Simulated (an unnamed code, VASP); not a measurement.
## Te: VASP beside the unnamed code

File INCAR:

```
SYSTEM = Te
  ALGO = Normal
  EDIFF = 1E-7
  EDIFFG = -0.01
  ENCUT = 500
  GGA = PE
  GGA_COMPAT = .FALSE.
  IBRION = 2
  ISIF = 3
  ISMEAR = -1
  LASPH = .TRUE.
  LCHARG = .FALSE.
  LREAL = .FALSE.
  LWAVE = .FALSE.
  NELM = 120
  NELMIN = 4
  NSW = 80
  PREC = Accurate
  SIGMA = 0.1
```

File KPOINTS:

```
k-points
0
G
  8 8 8
  0 0 0
```

The input POSCAR:

```
Te
1.0
    0.0000000000      3.3891640866      3.3891640866
    3.3891640866      0.0000000000      3.3891640866
    3.3891640866      3.3891640866      0.0000000000
Te
2
Direct
    0.1250000000      0.1250000000      0.1250000000
    0.8750000000      0.8750000000      0.8750000000
```

Input for the unnamed code:

```yaml
crystal:
  lattice:
    - [0.0, 3.3891640866, 3.3891640866]
    - [3.3891640866, 0.0, 3.3891640866]
    - [3.3891640866, 3.3891640866, 0.0]
  atoms:
    - { symbol: Te, position: [0.125, 0.125, 0.125] }
    - { symbol: Te, position: [0.875, 0.875, 0.875] }
hamiltonian:
  xc: pbe
  pseudopotentials:
    kind: paw
    paw:
      Te: "pseudopotentials/Te.paw"
basis:
  ecutwfc: 420
  fft_grid_basis: typed
kpoints:
  mp_grid: { grid: [8, 8, 8], shift: [0, 0, 0] }
magnetization:
  spin_polarized: false
scf:
  occupations: { method: fermi_dirac, width: 0.1 }
relax:
  max_steps: 60
  f_tol: 0.01
  cell: {}
output:
  write_density: true
  write_potential: true
  elf: true
  volumetric_format: npy
```

Alike in both runs: task relaxation of cell and atoms; functional PBE; k mesh 8 × 8 × 8; occupations fermi-dirac, width 0.1 eV; no spin polarisation.

```csv
,VASP,unnamed code
version,VASP 6.6.1,unnamed code
potentials or method,"VASP PAW PBE potentials, release 64 (Te), cutoff 500 eV","plane waves (420 eV) with PAW, scalar-relativistic"
valence electrons in the cell,12,32
```

```csv
,VASP,unnamed code,unnamed code less VASP
relaxed volume (Å³/atom),46.34,46.40,+0.059
relaxed cell length with the largest relative difference (Å),5.080,5.082,+0.0022
```

VASP's potentials hold 12 valence electrons a cell and the unnamed code's 32, so a difference there can come from the potentials and not from the codes.

Neither program's run includes spin-orbit coupling. Noted on VASP's run: the volume moved by over 15 %.

How long it took:

- unnamed code: 17 s of wall time on 1 thread of an Intel Xeon Platinum 8259CL (Skylake/Cascade Lake), started by `dft run input.yaml --threads 1 --pin off --max-ram 3584MiB --backend cpu --events-out ev --progress --plain --runs-dir out`.

Each time is that of a single run on a shared host, so it is rough. The unnamed code's time covers its whole relaxation, of 5 steps. The unnamed code was a development build.
